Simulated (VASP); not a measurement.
CaO, 2 atoms in the cell. The structure is cubic, space group Fm-3m (No. 225). The conventional cell has a = 4.707 Å, b = 4.707 Å, c = 4.707 Å, α = 90.00°, β = 90.00°, γ = 90.00°. Within 3.1 Å of Ca (site symmetry m-3m) lie 6 O at 2.35 Å. Within 3.1 Å of O (site symmetry m-3m) lie 6 Ca at 2.35 Å. 

* Program: VASP 6.6.1
* Task: elastic constants
* Functional: LDA
* Potentials or basis: VASP PAW LDA potentials, release 64 (Ca_sv, O)
* Cutoff: 600 eV
* k mesh: 8 × 8 × 8
* Occupations: gaussian, width 0.01 eV
* Spin: no spin polarisation
* Dipole correction: no
* Ions in elastic constants: relaxed
* Further INCAR settings: ALGO = Normal; EDIFF = 1e-08; NBANDS = 15; IBRION = 6; POTIM = 0.015; NSW = 1; ISIF = 3

Potentials or basis: VASP PAW LDA potentials, release 64 (Ca_sv, O).

Run with:

```bash
$ cat potpaw_LDA.64/Ca_sv/POTCAR potpaw_LDA.64/O/POTCAR > POTCAR
$ mpirun -np 1 vasp_std > vasp.out
```

Hardware: 1 thread of Intel(R) Xeon(R) Processor (Emerald Rapids) (shared host).

**Question.** Estimate the wall time of this run.

**Answer.** It took 6.4 min on 1 thread of Intel(R) Xeon(R) Processor (Emerald Rapids), with other jobs on the host, peak memory 0.26 GiB. Counts: scf iterations 165, k points 29.
